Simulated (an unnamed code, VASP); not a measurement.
## One calculation of MgTe, two programs

```
CELL_PARAMETERS angstrom
0.00000 3.23200 3.23200
3.23200 0.00000 3.23200
3.23200 3.23200 0.00000
ATOMIC_POSITIONS crystal
Te 0.25000 0.25000 0.25000
Mg 0.00000 0.00000 0.00000
```

Alike in both runs: functional HSE06; k mesh 6 × 6 × 6; no spin polarisation.

|  | VASP | unnamed code |
| --- | --- | --- |
| version | VASP 6.6.1 | unnamed code |
| potentials or method | VASP PAW PBE potentials, release 64 (Te, Mg) | unnamed-code PAW |
| plane-wave cutoff (eV) | 520 | 420 |
| occupations | gaussian, width 0.01 eV | fixed |
| valence electrons in the cell | 8 | 26 |
| task | single point | band structure |

VASP gave:

| Item | Value |
| --- | --- |
| gap on the k mesh at the Fermi level (eV) | 3.16 |
| least direct gap on the mesh (eV) | 3.16 |
| pressure (GPa) | -0.2 |

Q: Which values does the unnamed code return?

A: gap on the k mesh at the Fermi level (eV): 3.27; least direct gap on the mesh (eV): 3.27; pressure (GPa): 0.0.

VASP's potentials hold 8 valence electrons a cell and the unnamed code's 26, so a difference there can come from the potentials and not from the codes.

Spin-orbit coupling is off throughout.

Run times:

|  | VASP | unnamed code |
| --- | --- | --- |
| wall time | not given | 28 s |
| run on | 1 core | 2 threads |
| processor | Intel Xeon 6975P-C (Granite Rapids) | AMD EPYC 7R13 (Zen 3) |
| GPUs | none | 1 NVIDIA H100 GPU |
| launch command | `mpirun -np 1 vasp_std > vasp.out` | not recorded |

Each time is that of a single run on a shared host, so it is rough. A time includes anything else that the run computed. The unnamed code was a development build. These times show the scale of the cost.
